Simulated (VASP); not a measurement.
Set up this calculation in VASP 6.6.1, as the native input.

- Task: single point
- Functional: LDA
- Potentials or basis: VASP PAW LDA potentials, release 64 (Hf_pv, V_sv, F)
- Cutoff: 600 eV
- k mesh: 6 × 6 × 6
- Occupations: gaussian, width 0.05 eV
- Spin: collinear spin, ferromagnetic start
- Starting moments: [0.02, 2.24, 0.01, 0.01, 0.01, 0.01, 0.01, 0.01] μB
- Dipole correction: no
- Further INCAR settings: ALGO = Normal; EDIFF = 1e-06; NBANDS = 46

The structure of HfVF6 lies in POSCAR:

```
HfVF6
1.0
    0.0000000000      4.0210000000      4.0210000000
    4.0210000000      0.0000000000      4.0210000000
    4.0210000000      4.0210000000      0.0000000000
Hf V F
1 1 6
Direct
    0.0000000000      0.0000000000      0.0000000000
    0.5000000000      0.5000000000      0.5000000000
    0.2449100000      0.2449100000      0.7550900000
    0.7550900000      0.7550900000      0.2449100000
    0.7550900000      0.2449100000      0.2449100000
    0.2449100000      0.7550900000      0.7550900000
    0.2449100000      0.7550900000      0.2449100000
    0.7550900000      0.2449100000      0.7550900000
```

One way to write it, as run:

INCAR

```
  PREC = Accurate
  ENCUT = 600
  EDIFF = 1E-6
  ISMEAR = 0
  SIGMA = 0.05
  LREAL = F
  LASPH = T
  NELM = 200
  ALGO = Normal
  ISIF = 2
  LWAVE = F
  LCHARG = F
  ISPIN = 2
  MAGMOM = 0.02 2.24 0.01 0.01 0.01 0.01 0.01 0.01
  LORBIT = 11
  LMAXMIX = 4
  GGA = CA
  NBANDS = 46
  GGA_COMPAT = F
```

KPOINTS

```
regular mesh
0
Gamma
  6 6 6
```

Potentials or basis: VASP PAW LDA potentials, release 64 (Hf_pv, V_sv, F).

Run with:

```console
$ cat potpaw_LDA.64/Hf_pv/POTCAR potpaw_LDA.64/V_sv/POTCAR potpaw_LDA.64/F/POTCAR > POTCAR
$ mpirun -np 1 vasp_std > vasp.out
```

It gave:

```json
{
 "Pressure": "-2.0 GPa",
 "Largest force": "0.574 eV/Å",
 "Band gap on the k mesh": "1.28 eV (least direct gap 1.34 eV)",
 "Net moment": "3.00 μB per cell",
 "Site moments": "Hf +0.07; V +2.60; F +0.00 μB",
 "Valence electrons inside the program's atomic spheres": "Hf 8.65; V 11.35; F 6.10"
}
```

Caveat: spin-orbit coupling is left out, which moves the levels of the heavy elements.

Wall time 4.1 min on 1 thread of Intel(R) Xeon(R) Processor (Emerald Rapids) (shared host), peak memory 0.39 GiB.
